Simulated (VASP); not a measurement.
# CNO (P1) in VASP: notebook

Runs on CNO. Level: PBE+D3(BJ). Tasks: single point.

Everything below comes from runs of VASP 6.6.1. Logs are shortened: lines on timing, memory, paths and dates and some standing lists are left out, and cuts for length are marked.

**1. The cell of the first run**

The typed cell holds 24 atoms: a = 5.529 Å, b = 5.529 Å, c = 11.500 Å, α = 90.00°, β = 90.00°, γ = 94.80°.

**2. Single point, PBE+D3(BJ)**

The input, INCAR:

```
SYSTEM = CNO
PREC     = Accurate       ! precision mode
ENCUT    = 520            ! plane-wave cutoff, eV
EDIFF    = 1E-6           ! SCF threshold, eV
ISMEAR   = -1             ! smearing method
SIGMA    = 0.05           ! smearing width, eV
LREAL    = Auto         
LASPH    = .TRUE.         ! aspherical terms in the spheres
NELM     = 60             ! most SCF steps
ALGO     = Normal         ! electronic algorithm
ISIF     = 2              ! what is computed and relaxed
LWAVE    = .FALSE.        ! write WAVECAR
LCHARG   = .TRUE.         ! write CHGCAR
GGA      = PE             ! functional
IVDW     = 12             ! dispersion correction
LELF     = .TRUE.         ! ELF
LVHAR    = .TRUE.       
NBANDS   = 78             ! bands
```

The input, KPOINTS:

```
Automatic mesh
0
Gamma
  4 4 2
  0.5 0.5 0.5
```

The input, POSCAR:

```
CNO
1.0
    0.0000000000     -4.0699426948     -3.7421829690
    0.0000000000      4.0699426948     -3.7421829690
   11.5004647361      0.0000000000      0.0000000000
C N O
8 8 8
Direct
    0.6678840486      0.4266543622      0.8794876757
    0.1950543878      0.9653394348      0.8982734383
    0.8035164188      0.5974810854      0.3898949393
    0.2882174341      0.0382286563      0.3916122612
    0.3342965766      0.5537802565      0.0964329725
    0.7874114576      0.0379126983      0.1000156973
    0.1851454932      0.4032950021      0.6064219282
    0.7059061746      0.9374664374      0.6195207032
    0.0663644493      0.8887529326      0.9770305164
    0.5350741092      0.3766667191      0.9635271491
    0.8251691228      0.6954999752      0.4850563980
    0.2987177347      0.1663885988      0.4827703165
    0.9494867012      0.0835320025      0.0330104921
    0.4573571692      0.5902118653      0.0047649379
    0.1143981035      0.2971394971      0.5173671792
    0.6690076549      0.8165947452      0.5307379432
    0.7851942112      0.4663899681      0.7982000041
    0.3097480051      0.0156954620      0.8160583259
    0.8021739247      0.5151349938      0.2995176351
    0.2617829564      0.9447358155      0.3003056902
    0.2086001243      0.5153329443      0.1778519431
    0.6828773808      1.0278227782      0.1897558968
    0.2726544567      0.5153222469      0.6844891211
    0.7247765224      0.0560540848      0.7000508401
```

Potentials or basis: VASP PAW PBE potentials, release 64 (C, N, O).

Launch:

```bash
> cat potpaw_PBE.64/C/POTCAR potpaw_PBE.64/N/POTCAR potpaw_PBE.64/O/POTCAR > POTCAR
> mpirun -np 1 vasp_std > vasp.out
```

OUTCAR:

```text
SYSTEM = CNO
   PREC = Accurate
   ENCUT = 520
   EDIFF = 1E-6
   ISMEAR = -1
   LREAL = Auto
   LASPH = .TRUE.
   NELM = 60
   ISIF = 2
   GGA = PE
   IVDW = 12
 IVDW          = 12

 ion  position               nearest neighbor table
   1  0.668  0.427  0.879-  17 1.15  10 1.23
   2  0.195  0.965  0.898-  18 1.16   9 1.21
   3  0.804  0.597  0.390-  19 1.13  11 1.22
   4  0.288  0.038  0.392-  20 1.17  12 1.26
   5  0.334  0.554  0.096-  21 1.17  14 1.26
   6  0.787  0.038  0.100-  22 1.18  13 1.19
[... 8 lines left out ...]
  15  0.114  0.297  0.517-   7 1.23  12 1.36
  16  0.669  0.817  0.531-   8 1.23  11 1.25
  17  0.785  0.466  0.798-   1 1.15
  18  0.310  0.016  0.816-   2 1.16
  19  0.802  0.515  0.300-   3 1.13
  20  0.262  0.945  0.300-   4 1.17
  21  0.209  0.515  0.178-   5 1.17
  22  0.683  0.028  0.190-   6 1.18
  23  0.273  0.515  0.684-   7 1.17
  24  0.725  0.056  0.700-   8 1.13

  LATTYP: Found a base centered orthorhombic cell.
 ALAT       =     7.4843659380
 B/A-ratio  =     1.0875851685
 C/A-ratio  =     1.5365984014

  Lattice vectors:

 A1 = (   0.0000000000,  -4.0699426948,  -3.7421829690)
 A2 = (   0.0000000000,   4.0699426948,  -3.7421829690)
 A3 = (  11.5004647361,   0.0000000000,   0.0000000000)

Analysis of symmetry for initial positions (statically):
=====================================================================
 Subroutine PRICEL returns:
 Original cell was already a primitive cell.

 Routine SETGRP: Setting up the symmetry group for a
 base centered orthorhombic supercell.

 Subroutine GETGRP returns: Found  1 space group operations
 (whereof  1 operations were pure point group operations)
 out of a pool of  8 trial point group operations.

The static configuration has the point symmetry C_1 .

Analysis of symmetry for dynamics (positions and initial velocities):
=====================================================================
 Subroutine PRICEL returns:
 Original cell was already a primitive cell.

 Routine SETGRP: Setting up the symmetry group for a
 base centered orthorhombic supercell.

 Subroutine GETGRP returns: Found  1 space group operations
 (whereof  1 operations were pure point group operations)
 out of a pool of  8 trial point group operations.

[... 135 lines left out ...]
   EDIFF  = 0.1E-05   stopping-criterion for ELM
   LREAL  =      T    real-space projection
   EDIFFG = 0.1E-04   stopping-criterion for IOM
   NSW    =      0    number of steps for IOM
   IBRION =     -1    ionic relax: 0-MD 1-quasi-New 2-CG
   NFREE  =      0    steps in history (QN), initial steepest desc. (CG)
   ISIF   =      2    stress and relaxation
   ISYM   =      2    0-nonsym 1-usesym 2-fastsym
   POTIM  = 0.5000    time-step for ionic-motion
   TEBEG  =    0.0;   TEEND  =   0.0 temperature during run
   PSTRESS=    0.0 pullay stress
   NELECT =     120.0000    total number of electrons
   NUPDOWN=      -1.0000    fix difference up-down
   EMIN   =  10.00;   EMAX   =-10.00  energy-range for DOS
   EFERMI =   0.00;   METHOD = LEGACY
   ISMEAR =    -1;   SIGMA  =   0.05  broadening in eV -4-tet -1-fermi 0-gaus
   EFERMI_NEDOS =   21; number of points for ismear=-14 and -15
   IALGO  =     38    algorithm
   IMIX   =      4    mixing-type and parameters
     AMIX     =   0.40;   BMIX     =  1.00
     AMIX_MAG =   1.60;   BMIX_MAG =  1.00
  volume/ion in A,a.u.               =      14.60        98.50
  Fermi-wavevector in a.u.,A,eV,Ry     =   1.145466  2.164618 17.852112  1.312093
  Thomas-Fermi vector in A             =   2.282155
   LORBIT       =      0    0 simple, 1 ext, 2 COOP (PROOUT), +10 PAW based schemes
   GGA     = PE    functional components
   LHFCALC =     F    Hartree Fock is set to
   AEXX    =    0.0000 exact exchange contribution
   IVDW    =    12    specifies the selected vdW correction
   LEPSILON=     F    determine dielectric tensor
   LRPA    =     F    only Hartree local field effects (RPA)
 non-spin polarized calculation
  energy-cutoff  :      520.00
  volume of cell :      350.31
 maximum number of plane-waves:      9447
 NGX is ok and might be reduce to    42
   NGX = 21   NGY = 21   NGZ = 43

 number of electron     120.0000017 magnetization

 Free energy of the ion-electron system (eV)
  ---------------------------------------------------
  ext. energy  EPLUGINS =         0.00000000
  ---------------------------------------------------
  free energy    TOTEN  =      -180.27111381 eV

  energy without entropy =     -180.27111380  energy(sigma->0) =     -180.27111380

 E-fermi :   0.6097     XC(G=0):  -7.7894

 val. band max:       -0.5430478272   @ k =  -0.1250  -0.1250   0.2500
 cond. band min:       2.0820744320   @ k =   0.1250  -0.3750  -0.2500
 fundamental gap:      2.6251222592
 Fermi energy:         0.6097213874

 k-point     1 :       0.1250    0.1250    0.2500
  band No.  band energies     occupation
      1     -23.8766      2.00000
      2     -23.7439      2.00000
      3     -23.6463      2.00000
      4     -23.5963      2.00000
      5     -23.5199      2.00000
      6     -23.2608      2.00000
[... 1189 lines left out ...]
     71       4.7416      0.00000
     72       4.9369      0.00000
 [bands above 72 left out]

------------------------ aborting loop because EDIFF is reached ----------------------------------------

 Edisp (eV)   -1.87967

 E8    (eV) :    -0.4796

  FORCE on cell =-STRESS in cart. coord.  units (eV):
  Direction    XX          YY          ZZ          XY          YZ          ZX
  --------------------------------------------------------------------------------------
  -------------------------------------------------------------------------------------
  Total      22.79227    19.80107     7.28875    18.17098     1.46162     1.78741
  in kB     104.24121    90.56088    33.33532    83.10557     6.68475     8.17478
  external pressure =       76.05 kB  Pullay stress =        0.00 kB

 VOLUME and BASIS-vectors are now :
 -----------------------------------------------------------------------------
  energy-cutoff  :      520.00
  volume of cell :      350.31
      direct lattice vectors                 reciprocal lattice vectors
     0.000000000 -4.069942695 -3.742182969     0.000000000 -0.122851853 -0.133611853
     0.000000000  4.069942695 -3.742182969     0.000000000  0.122851853 -0.133611853
    11.500464736  0.000000000  0.000000000     0.086953008  0.000000000  0.000000000

 POSITION                                       TOTAL-FORCE (eV/Angst)
 -----------------------------------------------------------------------------------
     10.11452     -0.98179     -4.09596         0.588616     -0.106043      0.763266
     10.33056      3.13502     -4.34241        -1.783604     -0.453200     -0.771958
      4.48397     -0.83855     -5.24279         3.215049      1.330051     -1.125951
      4.50372     -1.01744     -1.22162         1.952310      2.831461     -0.696972
      1.10902      0.89329     -3.32335        -0.459874     -0.045591      0.093381
      1.15023     -3.05042     -3.08851         3.839904      0.541239      1.219626
[... 16 lines left out ...]
      7.87194      0.98764     -2.94875         0.295230      0.454410      0.259411
      8.05091     -2.72166     -2.92201         3.770099      1.625806     -1.935704
 -----------------------------------------------------------------------------------
    total drift:                               -0.001907      0.021240     -0.020465

  FREE ENERGIE OF THE ION-ELECTRON SYSTEM (eV)
  ---------------------------------------------------
  free  energy   TOTEN  =      -182.1507818418 eV

  energy  without entropy=     -182.1507818417  energy(sigma->0) =     -182.15078184
```

OSZICAR:

```text
N       E                     dE             d eps       ncg     rms          rms(c)
DAV:   1     0.825267911297E+03    0.82527E+03   -0.61792E+04  2504   0.139E+03
DAV:   2    -0.117032632133E+03   -0.94230E+03   -0.91754E+03  3114   0.338E+02
DAV:   3    -0.192323084733E+03   -0.75290E+02   -0.74429E+02  2832   0.101E+02
DAV:   4    -0.193967594964E+03   -0.16445E+01   -0.16315E+01  3296   0.150E+01
DAV:   5    -0.194000385007E+03   -0.32790E-01   -0.32726E-01  3000   0.210E+00    0.274E+01
DAV:   6    -0.182041651027E+03    0.11959E+02   -0.31362E+01  2884   0.205E+01    0.137E+01
DAV:   7    -0.180525606962E+03    0.15160E+01   -0.26442E+00  3128   0.725E+00    0.725E+00
DAV:   8    -0.180291155063E+03    0.23445E+00   -0.18110E+00  2984   0.524E+00    0.201E+00
DAV:   9    -0.180274422995E+03    0.16732E-01   -0.12607E-01  2944   0.167E+00    0.782E-01
DAV:  10    -0.180270334803E+03    0.40882E-02   -0.48091E-02  2968   0.815E-01    0.231E-01
DAV:  11    -0.180270855696E+03   -0.52089E-03   -0.33977E-03  3104   0.272E-01    0.844E-02
DAV:  12    -0.180271024949E+03   -0.16925E-03   -0.34877E-04  2872   0.105E-01    0.457E-02
DAV:  13    -0.180271111220E+03   -0.86271E-04   -0.12752E-04  2848   0.546E-02    0.120E-02
DAV:  14    -0.180271114516E+03   -0.32966E-05   -0.17039E-05  3232   0.203E-02    0.632E-03
DAV:  15    -0.180271113805E+03    0.71106E-06   -0.31724E-06  2744   0.107E-02
   1 F= -.18215078E+03 E0= -.18215078E+03  d E =-.891157E-10
```

stdout:

```text
POSCAR found type information on POSCAR C N O
 POSCAR found :  3 types and      24 ions
 scaLAPACK will be used
 LDA part: xc-table for (Slater+PW92), standard interpolation
 POSCAR, INCAR and KPOINTS ok, starting setup
 FFT: planning ... GRIDC
 FFT: planning ... GRID_SOFT
 FFT: planning ... GRID
 WAVECAR not read
 entering main loop
```

It took 30 min on 1 thread of Intel Xeon 8259CL, shared host; peak memory 0.54 GiB.

What came out:

```yaml
Free_energy: -182.1508 eV
Pressure: 7.6 GPa
Largest_force: 6.518 eV/Å
Band_gap_on_the_k_mesh: 2.63 eV (least direct gap 2.65 eV)
Dispersion_energy_per_atom: -0.078 eV
```

Forces in eV/Å, atoms in the order of the input:
```
C    0.589 -0.106  0.763
C   -1.784 -0.453 -0.772
C    3.215  1.330 -1.126
C    1.952  2.831 -0.697
C   -0.460 -0.046  0.093
C    3.840  0.541  1.220
C    1.352  0.615 -1.353
C   -3.497 -1.503  1.958
N    2.634  1.987  1.133
N   -0.670 -1.271  0.170
N   -2.831 -5.605 -0.419
N   -3.301 -4.017  0.834
N   -3.278 -2.261 -1.386
N    2.911  2.240  0.438
N   -0.125  1.125  0.885
N    3.274  5.629  0.271
O   -1.806 -0.723 -1.475
O   -1.136 -0.459 -0.570
O   -4.190 -1.656  1.572
O    0.045 -0.848  0.079
O   -0.332 -0.086 -0.584
O   -0.468  0.653  0.641
O    0.295  0.454  0.259
O    3.770  1.626 -1.936
```

Caveat: the standard files for N, O and F lose accuracy on very short bonds; the stress differs along the axes, from 3 to 10 GPa; the atoms stand as in a frame of molecular dynamics; a shifted mesh leaves out Γ, where band edges can lie; forces of over 1 eV/Å act on the atoms, so gaps and moduli don't describe the material at rest.

**3. Single point, PBE+D3(BJ)**

The input, INCAR:

```
PREC = Accurate ; ENCUT = 520
EDIFF = 1E-6 ; ISMEAR = -1
SIGMA = 0.0948 ; LREAL = Auto
LASPH = T ; NELM = 80
ALGO = Normal ; ISIF = 2
LWAVE = F ; LCHARG = F
GGA = PE ; IVDW = 12
NBANDS = 78
```

KPOINTS is that of step 2.

The input, POSCAR:

```
CNO
1.0
    0.0000000000     -4.1102417780     -3.7792366953
    0.0000000000      4.1102417780     -3.7792366953
   11.6143381293      0.0000000000      0.0000000000
C N O
8 8 8
Direct
    0.6931261568      0.4621436377      0.8718373692
    0.2023270922      0.9658680636      0.8858741571
    0.7788389896      0.6045358613      0.3779616153
    0.2334082064      0.0505491338      0.3928609577
    0.3017951647      0.5659443458      0.0976295840
    0.8532004083      0.0513957511      0.1198408368
    0.2432145199      0.3898360649      0.6331500700
    0.6752345509      0.9616663629      0.6173098217
    0.0600364217      0.9211521884      0.9681339457
    0.5430707017      0.4410494527      0.9479588830
    0.8265403154      0.7171129327      0.4728454552
    0.2878648430      0.2192730143      0.4539290092
    0.9881691681      0.1007639504      0.0409140835
    0.4738117124      0.5804210127      0.0277583618
    0.1663301701      0.2898786199      0.5489245215
    0.6838452908      0.8916440156      0.5152848947
    0.8217280824      0.4378603964      0.7952892276
    0.3316513770     -0.0048808940      0.8085094385
    0.8014397278      0.4771089288      0.2977660855
    0.2484173375      0.9072858777      0.3239340854
    0.1726997683      0.5957524971      0.1775450290
    0.7121139197      1.0528099360      0.1931691651
    0.2544848432      0.5272507924      0.7100352089
    0.7045928613      0.0806731168      0.6987458872
```

Potentials or basis: VASP PAW PBE potentials, release 64 (C, N, O).

Launch:

```bash
> cat potpaw_PBE.64/C/POTCAR potpaw_PBE.64/N/POTCAR potpaw_PBE.64/O/POTCAR > POTCAR
> mpirun -np 1 vasp_std > vasp.out
```

It took 13 min on 1 thread of Intel Xeon Platinum 8259CL at 2.50GHz (Skylake/Cascade Lake), shared host; peak memory 0.54 GiB.

It converged, with:

```yaml
Free_energy: -183.0770 eV
Pressure: 3.8 GPa
Largest_force: 4.092 eV/Å
Band_gap_on_the_k_mesh: 2.80 eV (least direct gap 2.84 eV)
Dispersion_energy_per_atom: -0.076 eV
```

Forces in eV/Å, atoms in the order of the input:
```
C    1.627  1.131  0.612
C    2.939  1.934  1.326
C    1.542 -0.486 -1.020
C    0.757  0.352 -0.593
C   -0.300 -0.836 -0.896
C    0.656  0.781  0.619
C    1.726  1.620 -1.711
C   -3.315 -2.144 -0.255
N   -1.353 -0.543 -0.816
N   -1.235 -1.267  0.978
N   -1.584  0.611  1.417
N    2.600  1.996 -1.694
N   -2.266 -1.601 -1.189
N    3.038  2.689  0.407
N   -3.258 -1.326  1.954
N    0.602 -0.072  0.506
O   -1.434 -0.803 -1.412
O   -1.335 -0.736 -0.295
O    0.999  1.081 -0.063
O   -2.893 -2.012  2.082
O   -1.609 -0.890 -0.210
O    1.516  0.505  1.029
O    1.156 -0.479 -0.750
O    1.422  0.496 -0.026
```

Stress tensor (GPa, compression positive):
```
 5.74  3.83 -1.97
 3.83  1.99 -1.22
-1.97 -1.22  3.73
```

Levels at points of the mesh, in eV from the valence-band top:
| k point | band 56 | band 57 | band 58 | band 59 | band 60 | band 61 | band 62 | band 63 | band 64 | band 65 |
| --- | --- | --- | --- | --- | --- | --- | --- | --- | --- | --- |
| (0.12, 0.12, 0.25) | -0.87 | -0.62 | -0.43 | -0.31 | -0.02 | 2.83 | 3.14 | 3.51 | 3.63 | 3.69 |

Caveat: the cell stands under pressure; the atoms stand as in a frame of molecular dynamics; a shifted mesh leaves out Γ, where band edges can lie; forces of over 1 eV/Å act on the atoms, so gaps and moduli don't describe the material at rest.
